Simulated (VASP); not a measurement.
Runs of VASP 6.6.1 on NaH. The structure is that of space group Fm-3m (No. 225), or close to it. The cells are those of the table. 

```tsv
task	cell	k mesh	smearing	gap on the mesh (eV)	pressure (GPa)	relaxed volume (Å³/atom)
single point	a = 3.421 Å, angles 60.0°, 2 atoms	8 × 8 × 8	gaussian 0.02 eV	3.76	-0.1	-
relaxation of cell and atoms	relaxed from a = 3.421 Å, angles 60.0°, 2 atoms	8 × 8 × 8	gaussian 0.02 eV	3.76	-0.1	14.12
single point	a = 3.652 Å, angles 60.0°, 2 atoms	6 × 6 × 6	gaussian 0.1 eV	3.48	(a)	-
relaxation of cell and atoms	relaxed from a = 3.652 Å, angles 60.0°, 2 atoms	8 × 8 × 8	gaussian 0.02 eV	3.76	0.0	14.11
```

Alike in all rows: level PBE; potentials or basis VASP PAW PBE potentials, release 64 (Na_pv, H); no spin polarisation; cutoff (eV) 500.

**Question.** Estimate the missing entries.

**Answer.** (a) -3.3.

Caveats: the cell stands under tension (at least some runs); the volume moved by over 15 % at a fixed basis, so the end points are rough (at least some runs).

A k mesh can miss the band edges.

Wall-clock times with 2 atoms in the input: PBE single point (2 runs), 5.1 to 8.3 s each; PBE cell relaxation (2 runs), 8.6 to 21 s each. They ran on one MPI rank of AMD EPYC 7R13 (Zen 3). The times give a sense of scale, and aren't a controlled comparison. The hosts were shared, so the times are rough.
